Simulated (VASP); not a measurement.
Set up this calculation in VASP 6.6.1, as the native input.

```
Task                   : relaxation of cell and atoms
Functional             : r2SCAN
Potentials or basis    : VASP PAW PBE potentials, release 64 (Sb)
Cutoff                 : 550 eV
k mesh                 : 8 × 8 × 8
Occupations            : gaussian, width 0.1 eV
Spin                   : no spin polarisation
Dipole correction      : no
Further INCAR settings : ALGO = Normal; EDIFF = 1e-07; IBRION = 2; EDIFFG = -0.05; NSW = 80; ISIF = 3
```

Sb:

```xyz
1
Lattice="2.8996 0.0000 0.0000 0.0000 2.8996 0.0000 0.0000 0.0000 2.8996" Properties=species:S:1:pos:R:3 pbc="T T T"
Sb    0.0000    0.0000    0.0000
```

This isn't the form of Sb at room conditions, which is rhombohedral.

These files were run (other wordings do the same):

POSCAR

```
Sb
1.0
    2.8995676883      0.0000000000      0.0000000000
    0.0000000000      2.8995676883      0.0000000000
    0.0000000000      0.0000000000      2.8995676883
Sb
1
Direct
    0.0000000000      0.0000000000      0.0000000000
```

INCAR.step1

```
PREC = Accurate
ENCUT = 550
ISMEAR = 0
SIGMA = 0.1
LREAL = False
LASPH = True
NELM = 120
GGA = PE
ALGO = Normal
EDIFF = 1E-5
LWAVE = True
LCHARG = False
GGA_COMPAT = False
IBRION = 2
ISIF = 3
EDIFFG = -0.005
NELMIN = 4
NSW = 100
```

INCAR.step2

```
PREC = Accurate
ENCUT = 550
EDIFF = 1E-7
ISMEAR = 0
SIGMA = 0.1
LREAL = False
LASPH = True
NELM = 120
ALGO = Normal
ISIF = 3
LWAVE = False
LCHARG = False
METAGGA = R2SCAN
LMIXTAU = True
IBRION = 2
NSW = 80
EDIFFG = -0.05
ISTART = 1
GGA_COMPAT = False
NELMIN = 4
```

KPOINTS

```
Automatic mesh
0
Gamma
  8 8 8
```

Potentials or basis: VASP PAW PBE potentials, release 64 (Sb).

The run is started by

```sh
$ cat potpaw_PBE.64/Sb/POTCAR > POTCAR
$ cp INCAR.step1 INCAR
$ mpirun -np 1 vasp_std > vasp.out
$ cp INCAR.step2 INCAR
$ mpirun -np 1 vasp_std > vasp.out
```

Results of the run:

- Relaxed volume: 29.76 Å³/atom
- Relaxed cell: a = 3.099 Å, b = 3.099 Å, c = 3.099 Å, α = 90.00°, β = 90.00°, γ = 90.00°
- Space group after relaxing (to 0.1 Å): Pm-3m (No. 221)
- Energy gained by relaxing: 245.9 meV/atom
- Ionic steps: 3
- Pressure after relaxing: -0.1 GPa
- Band gap on the k mesh: zero (an odd number of electrons rules out a gap without spin polarisation)

Caveat: the volume moved by over 15 % at a fixed basis, so the end points are rough; the PAW data sets were made with another functional, which shifts forces and pressure a little; spin-orbit coupling is left out, which moves the levels of the heavy elements; an odd number of electrons without spin polarisation forces a metal; a magnetic or distorted state may lie lower.

It took 2.2 min on 1 thread of Intel Xeon 8481C (shared host), peak memory 0.14 GiB.
